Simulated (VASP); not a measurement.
# SmH3 (Pm-3m) in VASP: notebook, part 2 of 2

VASP 6.6.1. Earlier steps stand in the parts before.

## (4) Single point, PBE

This run uses another cell than the first one, of 9.85 Å³/atom.

File INCAR:

```
  PREC = Accurate
  ENCUT = 500
  EDIFF = 1E-6
  ISMEAR = 0
  SIGMA = 0.1
  LREAL = False
  LASPH = True
  NELM = 200
  ALGO = Normal
  ISIF = 2
  LWAVE = False
  LCHARG = False
  GGA = PE
  NBANDS = 15
  GGA_COMPAT = False
  LMAXMIX = 6
```

File KPOINTS:

```
Automatic mesh
0
Gamma
  6 6 6
```

File POSCAR:

```
SmH3
1.0
    3.4024950723      0.0000000000      0.0000000000
    0.0000000000      3.4024950723      0.0000000000
    0.0000000000      0.0000000000      3.4024950723
Sm H
1 3
Direct
    0.0000000000      0.0000000000      0.0000000000
    0.0000000000      0.5000000000      0.5000000000
    0.5000000000      0.0000000000      0.5000000000
    0.5000000000      0.5000000000      0.0000000000
```

Potentials or basis: VASP PAW PBE potentials, release 64 (Sm_3, H), 4f in core.

The run is started by

```console
> cat potpaw_PBE.64/Sm_3/POTCAR potpaw_PBE.64/H/POTCAR > POTCAR
> mpirun -np 1 vasp_std > vasp.out
```

OUTCAR:

```text
PREC = Accurate
   ENCUT = 500
   EDIFF = 1E-6
   ISMEAR = 0
   LREAL = False
   LASPH = True
   NELM = 200
   ISIF = 2
   GGA = PE

 ion  position               nearest neighbor table
   1  0.000  0.000  0.000-
   2  0.000  0.500  0.500-
   3  0.500  0.000  0.500-
   4  0.500  0.500  0.000-

  LATTYP: Found a simple cubic cell.
 ALAT       =     3.4024950723

  Lattice vectors:

 A1 = (   3.4024950723,   0.0000000000,   0.0000000000)
 A2 = (   0.0000000000,   3.4024950723,   0.0000000000)
 A3 = (   0.0000000000,   0.0000000000,   3.4024950723)

Analysis of symmetry for initial positions (statically):
=====================================================================
 Subroutine PRICEL returns:
 Original cell was already a primitive cell.

 Routine SETGRP: Setting up the symmetry group for a
 simple cubic supercell.

 Subroutine GETGRP returns: Found 48 space group operations
 (whereof 48 operations were pure point group operations)
 out of a pool of 48 trial point group operations.

The static configuration has the point symmetry O_h .

Analysis of symmetry for dynamics (positions and initial velocities):
=====================================================================
 Subroutine PRICEL returns:
 Original cell was already a primitive cell.

 Routine SETGRP: Setting up the symmetry group for a
 simple cubic supercell.

 Subroutine GETGRP returns: Found 48 space group operations
 (whereof 48 operations were pure point group operations)
 out of a pool of 48 trial point group operations.

The dynamic configuration has the point symmetry O_h .

 Subroutine INISYM returns: Found 48 space group operations
 (whereof 48 operations are pure point group operations),
 and found     1 'primitive' translations

----------------------------------------------------------------------------------------

                                     Primitive cell

  volume of cell :      39.3906

  direct lattice vectors                    reciprocal lattice vectors
     3.402495072  0.000000000  0.000000000     0.293901969  0.000000000  0.000000000
     0.000000000  3.402495072  0.000000000     0.000000000  0.293901969  0.000000000
     0.000000000  0.000000000  3.402495072     0.000000000  0.000000000  0.293901969

  length of vectors
     3.402495072  3.402495072  3.402495072     0.293901969  0.293901969  0.293901969

  position of ions in fractional coordinates (direct lattice)
     0.000000000  0.000000000  0.000000000
     0.000000000  0.500000000  0.500000000
     0.500000000  0.000000000  0.500000000
     0.500000000  0.500000000  0.000000000

  ion indices of the primitive-cell ions
   primitive index   ion index
                 1           1
                 2           2
                 3           3
                 4           4

----------------------------------------------------------------------------------------

 KPOINTS: Automatic mesh

Automatic generation of k-mesh.
[... 41 lines left out ...]
  0.500000  0.500000  0.333333      6.000000
  0.500000  0.500000  0.500000      1.000000
   k-points           NKPTS =     20   k-points in BZ     NKDIM =     20   number of bands    NBANDS=     15
   number of dos      NEDOS =    301   number of ions     NIONS =      4
   total plane-waves  NPLWV =  21952
   dimension x,y,z NGX =    28 NGY =   28 NGZ =   28
   dimension x,y,z NGXF=    56 NGYF=   56 NGZF=   56
   ions per type =               1   3
   NGX,Y,Z   is equivalent  to a cutoff of  13.68, 13.68, 13.68 a.u.
   NGXF,Y,Z  is equivalent  to a cutoff of  27.36, 27.36, 27.36 a.u.
 SYSTEM =  unknown system
   PREC   = accura    normal or accurate (medium, high low for compatibility)
   ISTART =      0    job   : 0-new  1-cont  2-samecut
   ICHARG =      2    charge: 1-file 2-atom 10-const
   ISPIN  =      1    spin polarized calculation?
   LNONCOLLINEAR =      F non collinear calculations
   LSORBIT =      F    spin-orbit coupling
   LASPH  =      T    aspherical Exc in radial PAW
   ENCUT  =  500.0 eV  36.75 Ry    6.06 a.u.   6.20  6.20  6.20*2*pi/ulx,y,z
   NELM   =    200;   NELMIN=  2; NELMDL= -5     # of ELM steps
   EDIFF  = 0.1E-05   stopping-criterion for ELM
   LREAL  =      F    real-space projection
   EDIFFG = 0.1E-04   stopping-criterion for IOM
   NSW    =      0    number of steps for IOM
   IBRION =     -1    ionic relax: 0-MD 1-quasi-New 2-CG
   NFREE  =      0    steps in history (QN), initial steepest desc. (CG)
   ISIF   =      2    stress and relaxation
   ISYM   =      2    0-nonsym 1-usesym 2-fastsym
   POTIM  = 0.5000    time-step for ionic-motion
   TEBEG  =    0.0;   TEEND  =   0.0 temperature during run
   PSTRESS=    0.0 pullay stress
   NELECT =      14.0000    total number of electrons
   NUPDOWN=      -1.0000    fix difference up-down
   EMIN   =  10.00;   EMAX   =-10.00  energy-range for DOS
   EFERMI =   0.00;   METHOD = LEGACY
   ISMEAR =     0;   SIGMA  =   0.10  broadening in eV -4-tet -1-fermi 0-gaus
   EFERMI_NEDOS =   21; number of points for ismear=-14 and -15
   IALGO  =     38    algorithm
   IMIX   =      4    mixing-type and parameters
     AMIX     =   0.40;   BMIX     =  1.00
     AMIX_MAG =   1.60;   BMIX_MAG =  1.00
  volume/ion in A,a.u.               =       9.85        66.46
  Fermi-wavevector in a.u.,A,eV,Ry     =   1.159632  2.191386 18.296369  1.344745
  Thomas-Fermi vector in A             =   2.296222
   LORBIT       =      0    0 simple, 1 ext, 2 COOP (PROOUT), +10 PAW based schemes
   GGA     = PE    functional components
   LHFCALC =     F    Hartree Fock is set to
   AEXX    =    0.0000 exact exchange contribution
   IVDW    =     0    specifies the selected vdW correction
   LEPSILON=     F    determine dielectric tensor
   LRPA    =     F    only Hartree local field effects (RPA)
 non-spin polarized calculation
 Gauss-broadening in eV      SIGMA  =   0.10
  energy-cutoff  :      500.00
  volume of cell :       39.39
 maximum number of plane-waves:      1021
 NGX is ok and might be reduce to    28
   NGX = 13   NGY = 13   NGZ = 13

 number of electron      14.0000000 magnetization

 Free energy of the ion-electron system (eV)
  ---------------------------------------------------
  ext. energy  EPLUGINS =         0.00000000
  ---------------------------------------------------
  free energy    TOTEN  =       -16.29122970 eV

  energy without entropy =      -16.28982911  energy(sigma->0) =      -16.29052940

 E-fermi :   2.5837     XC(G=0): -10.2511

 val. band max:        2.5453225662   @ k =   0.5000   0.5000   0.0000
 cond. band min:       2.6245432874   @ k =   0.5000   0.0000   0.0000
 fundamental gap:      0.0792207212
 Fermi energy:         2.5836942550

 k-point     1 :       0.0000    0.0000    0.0000
  band No.  band energies     occupation
      1     -38.4049      2.00000
      2     -17.4260      2.00000
      3     -17.4260      2.00000
      4     -17.4260      2.00000
      5      -5.1745      2.00000
      6      -0.2821      2.00000
      7      -0.2821      2.00000
      8       8.1599      0.00000
      9       8.1599      0.00000
     10       8.1599      0.00000
     11       8.5112      0.00000
     12       8.5112      0.00000
     13      11.2736      0.00000
     14      11.2736      0.00000
[... 329 lines left out ...]
      2     -18.0484      2.00000
      3     -18.0484      2.00000
      4     -18.0484      2.00000
      5      -1.8246      2.00000
      6      -1.8246      2.00000
      7      -1.8246      2.00000
      8       6.8887      0.00000
      9      10.0729      0.00000
     10      10.0729      0.00000
     11      10.0729      0.00000
     12      10.2113      0.00000
     13      10.2113      0.00000
     14      12.1501      0.00000
     15      12.1501      0.00000

------------------------ aborting loop because EDIFF is reached ----------------------------------------

  FORCE on cell =-STRESS in cart. coord.  units (eV):
  Direction    XX          YY          ZZ          XY          YZ          ZX
  --------------------------------------------------------------------------------------
  -------------------------------------------------------------------------------------
  Total        0.0334492      0.0334492      0.0334492     -0.0000000      0.0000000     -0.0000000
  in kB        1.3605185      1.3605185      1.3605185     -0.0000000      0.0000000     -0.0000000
  external PRESSURE =       1.3605185 kB  Pullay stress =       0.0000000 kB

 VOLUME and BASIS-vectors are now :
 -----------------------------------------------------------------------------
  energy-cutoff  :      500.00
  volume of cell :       39.39
      direct lattice vectors                 reciprocal lattice vectors
     3.402495072  0.000000000  0.000000000     0.293901969  0.000000000  0.000000000
     0.000000000  3.402495072  0.000000000     0.000000000  0.293901969  0.000000000
     0.000000000  0.000000000  3.402495072     0.000000000  0.000000000  0.293901969

 POSITION                                       TOTAL-FORCE (eV/Angst)
 -----------------------------------------------------------------------------------
      0.00000      0.00000      0.00000         0.000000      0.000000      0.000000
      0.00000      1.70125      1.70125         0.000000      0.000000      0.000000
      1.70125      0.00000      1.70125         0.000000      0.000000      0.000000
      1.70125      1.70125      0.00000         0.000000      0.000000      0.000000
 -----------------------------------------------------------------------------------
    total drift:                                0.000000      0.000000     -0.000000

  FREE ENERGIE OF THE ION-ELECTRON SYSTEM (eV)
  ---------------------------------------------------
  free  energy   TOTEN  =       -16.2912297016 eV

  energy  without entropy=      -16.2898291061  energy(sigma->0) =      -16.29052940
```

OSZICAR:

```text
N       E                     dE             d eps       ncg     rms          rms(c)
DAV:   1     0.637855963236E+02    0.63786E+02   -0.61071E+03   600   0.814E+02
DAV:   2    -0.154880713829E+02   -0.79274E+02   -0.76294E+02   747   0.205E+02
DAV:   3    -0.170056596370E+02   -0.15176E+01   -0.15158E+01   691   0.268E+01
DAV:   4    -0.170093257729E+02   -0.36661E-02   -0.36660E-02   727   0.167E+00
DAV:   5    -0.170093464228E+02   -0.20650E-04   -0.20650E-04   727   0.114E-01    0.689E+00
DAV:   6    -0.163820181225E+02    0.62733E+00   -0.44502E-01   677   0.514E+00    0.358E+00
DAV:   7    -0.162915638824E+02    0.90454E-01   -0.36957E-01   670   0.362E+00    0.833E-01
DAV:   8    -0.162954814986E+02   -0.39176E-02   -0.44829E-02   642   0.181E+00    0.395E-01
DAV:   9    -0.162912666351E+02    0.42149E-02   -0.91888E-03   649   0.821E-01    0.769E-02
DAV:  10    -0.162912738560E+02   -0.72209E-05   -0.43556E-04   628   0.139E-01    0.524E-02
DAV:  11    -0.162912319614E+02    0.41895E-04   -0.15603E-04   656   0.846E-02    0.119E-02
DAV:  12    -0.162912298070E+02    0.21545E-05   -0.15510E-05   677   0.256E-02    0.230E-03
DAV:  13    -0.162912297016E+02    0.10531E-06   -0.40708E-07   483   0.453E-03
   1 F= -.16291230E+02 E0= -.16290529E+02  d E =-.140060E-02
```

It took 7.9 s on 1 thread of AMD EPYC 9R45 (Zen 5), shared host; peak memory 0.13 GiB.

What came out:

```yaml
Free_energy: -16.2912 eV
Pressure: 0.1 GPa
Band_gap_on_the_k_mesh: zero (bands 7 and 8 overlap by 0.08 eV)
```

Levels at points of the mesh, in eV from the Fermi level:
```tsv
k point	band 3	band 4	band 5	band 6	band 7	band 8	band 9	band 10	band 11	band 12
(0.00, 0.00, 0.00)	-20.01	-20.01	-7.76	-2.87	-2.87	5.58	5.58	5.58	5.93	5.93
(0.50, 0.00, 0.00)	-19.92	-19.92	-4.87	-4.11	0.04	0.16	2.44	2.44	5.90	7.39
(0.50, 0.50, 0.00)	-20.79	-19.84	-5.16	-2.01	-2.01	-0.04	3.11	3.11	7.34	9.25
(0.50, 0.50, 0.50)	-20.63	-20.63	-4.41	-4.41	-4.41	4.31	7.49	7.49	7.49	7.63
```

Caveat: spin-orbit coupling is left out, which moves the levels of the heavy elements; the 4f electrons are frozen in the core, so they carry no moment and show no levels. Spin polarisation is off, so any magnetic state and its effect on volume and gap are missing.

## (5) Relaxation of cell and atoms, PBE

This run uses another cell than the first one, of 13.23 Å³/atom.

File INCAR:

```
SYSTEM = SmH3
ALGO     = Normal         ! electronic algorithm
EDIFF    = 1E-7           ! SCF threshold, eV
EDIFFG   = -0.04          ! ionic threshold
ENCUT    = 500            ! plane-wave cutoff, eV
GGA      = PE             ! functional
GGA_COMPAT= .FALSE.      
IBRION   = 2              ! ionic algorithm
ISIF     = 3              ! what is computed and relaxed
ISMEAR   = 0              ! smearing method
LASPH    = .TRUE.         ! aspherical terms in the spheres
LCHARG   = .FALSE.        ! write CHGCAR
LMAXMIX  = 6              ! l up to which the mixer works
LREAL    = .FALSE.        ! projectors in reciprocal space
LWAVE    = .FALSE.        ! write WAVECAR
NELM     = 200            ! most SCF steps
NELMIN   = 4            
NSW      = 90             ! ionic steps
PREC     = Accurate       ! precision mode
SIGMA    = 0.1            ! smearing width, eV
```

File KPOINTS:

```
k-points
0
G
  4 4 4
  0 0 0
```

File POSCAR:

```
SmH3
1.0
    3.7547954100      0.0000000000      0.0000000000
    0.0000000000      3.7547954100      0.0000000000
    0.0000000000      0.0000000000      3.7547954100
Sm H
1 3
Direct
    0.0000000000      0.0000000000      0.0000000000
    0.0000000000      0.5000000000      0.5000000000
    0.5000000000      0.0000000000      0.5000000000
    0.5000000000      0.5000000000      0.0000000000
```

The run is started by

```console
> cat potpaw_PBE.64/Sm_3/POTCAR potpaw_PBE.64/H/POTCAR > POTCAR
> mpirun -np 1 vasp_std > vasp.out
```

Wall time 15 s (1 thread of AMD EPYC 9R45 (Zen 5), shared host); peak memory 0.14 GiB.

The run converged. Its results:

```
Free energy                           : -16.2515 eV
Relaxed volume                        : 9.91 Å³/atom
Relaxed cell                          : a = 3.410 Å, b = 3.410 Å, c = 3.410 Å, α = 90.00°, β = 90.00°, γ = 90.00°
Space group after relaxing (to 0.1 Å) : Pm-3m (No. 221)
Energy gained by relaxing             : 172.1 meV/atom
Ionic steps                           : 4
Pressure after relaxing               : 0.2 GPa
Band gap on the k mesh                : zero (bands 7 and 8 overlap by 0.09 eV)
```

Step by step:
```
step  energy change (eV)  largest force (eV/Å)  pressure (GPa)  volume (Å³)
   1              0.0000                0.0000          -13.47        52.94
   2             -0.5551                0.0000           -7.64        44.86
   3             -0.6841                0.0000           -1.64        40.63
   4             -0.6886                0.0000            0.20        39.64
```

Final structure:
```
Sm H
1.0
     3.40978    0.00000    0.00000
     0.00000    3.40978    0.00000
     0.00000    0.00000    3.40978
Sm H
1 3
Direct
  0.00000 0.00000 0.00000
  0.00000 0.50000 0.50000
  0.50000 0.00000 0.50000
  0.50000 0.50000 0.00000
```

Levels at points of the mesh, in eV from the Fermi level:
```tsv
k point	band 5	band 6	band 7	band 8	band 9	band 10
(0.00, 0.00, 0.00)	-7.75	-2.86	-2.86	5.55	5.55	5.55
(0.50, 0.00, 0.00)	-4.87	-4.14	0.05	0.13	2.44	2.44
(0.50, 0.50, 0.00)	-5.15	-2.04	-2.04	-0.04	3.10	3.10
(0.50, 0.50, 0.50)	-4.40	-4.40	-4.40	4.29	7.42	7.42
```

Caveat: the k points lie up to 0.46 Å⁻¹ apart in the final cell; the volume moved by over 15 % at a fixed basis, so the end points are rough; spin-orbit coupling is left out, which moves the levels of the heavy elements; the 4f electrons are frozen in the core, so they carry no moment and show no levels.

## (6) Summary

```csv
task,cell,k mesh,gap on the mesh (eV),pressure (GPa)
single point,"a = 3.410 Å, 4 atoms",4 × 4 × 4,none,0.0
single point,"a = 3.755 Å, 4 atoms",4 × 4 × 4,none,-13.5
single point,"a = 3.402 Å, 4 atoms",6 × 6 × 6,none,0.1
relaxation of cell and atoms,"relaxed from a = 3.755 Å, 4 atoms",4 × 4 × 4,none,0.2
```

Alike in all rows: level PBE; potentials or basis VASP PAW PBE potentials, release 64 (Sm_3, H), 4f in core; no spin polarisation; cutoff (eV) 500; smearing gaussian 0.1 eV.

Caveats: some runs use coarse meshes; spin-orbit coupling is left out, which moves the levels of the heavy elements; the 4f electrons are frozen in the core, so they carry no moment and show no levels; the volume moved by over 15 % at a fixed basis, so the end points are rough (at least some runs).

Total energies depend on the potentials used, so only differences within one code and one set of settings carry meaning.
